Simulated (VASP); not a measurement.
Write the native input for VASP 6.6.1 that does the following.

| Property | Result |
| --- | --- |
| Task | single point |
| Functional | PBEsol |
| Potentials or basis | VASP PAW PBE potentials, release 64 (Al, As) |
| Cutoff | 500 eV |
| k mesh | 11 × 11 × 11 |
| Occupations | fermi-dirac, width 0.05 eV |
| Spin | no spin polarisation |
| Dipole correction | no |
| Further INCAR settings | ALGO = Normal; EDIFF = 1e-06; NBANDS = 11 |

The structure of AlAs lies in POSCAR:

```
AlAs
1.0
    0.0000000000      2.7726205221      2.7726205221
    2.7726205221      0.0000000000      2.7726205221
    2.7726205221      2.7726205221      0.0000000000
Al As
1 1
Direct
    0.0000000000      0.0000000000      0.0000000000
    0.7500000000      0.7500000000      0.7500000000
```

These files were run (other wordings do the same):

INCAR

```
PREC     = Accurate       # precision mode
ENCUT    = 500            # plane-wave cutoff, eV
EDIFF    = 1E-6           # SCF threshold, eV
ISMEAR   = -1             # smearing method
SIGMA    = 0.05           # smearing width, eV
LREAL    = F              # projectors in reciprocal space
LASPH    = T              # aspherical terms in the spheres
NELM     = 120            # most SCF steps
ALGO     = Normal         # electronic algorithm
ISIF     = 2              # what is computed and relaxed
LWAVE    = F              # write WAVECAR
LCHARG   = F              # write CHGCAR
GGA      = PS             # functional
NBANDS   = 11             # bands
GGA_COMPAT= F
```

KPOINTS

```
regular mesh
0
Gamma
  11 11 11
```

Potentials or basis: VASP PAW PBE potentials, release 64 (Al, As).

Launch:

```bash
$ cat potpaw_PBE.64/Al/POTCAR potpaw_PBE.64/As/POTCAR > POTCAR
$ mpirun -np 1 vasp_std > vasp.out
```

It gave:

```
Pressure               : 6.2 GPa
Band gap on the k mesh : 1.26 eV (least direct gap 2.47 eV)
```

Caveat: the cell stands under pressure; the PAW data sets were made with another functional, which shifts forces and pressure a little; an odd mesh through Γ misses points on the zone boundary, where band edges can lie.

Wall time 19 s on 1 thread of AMD EPYC 7R43 64-Core Processor (Zen 3), with other jobs on the host, peak memory 0.14 GiB.
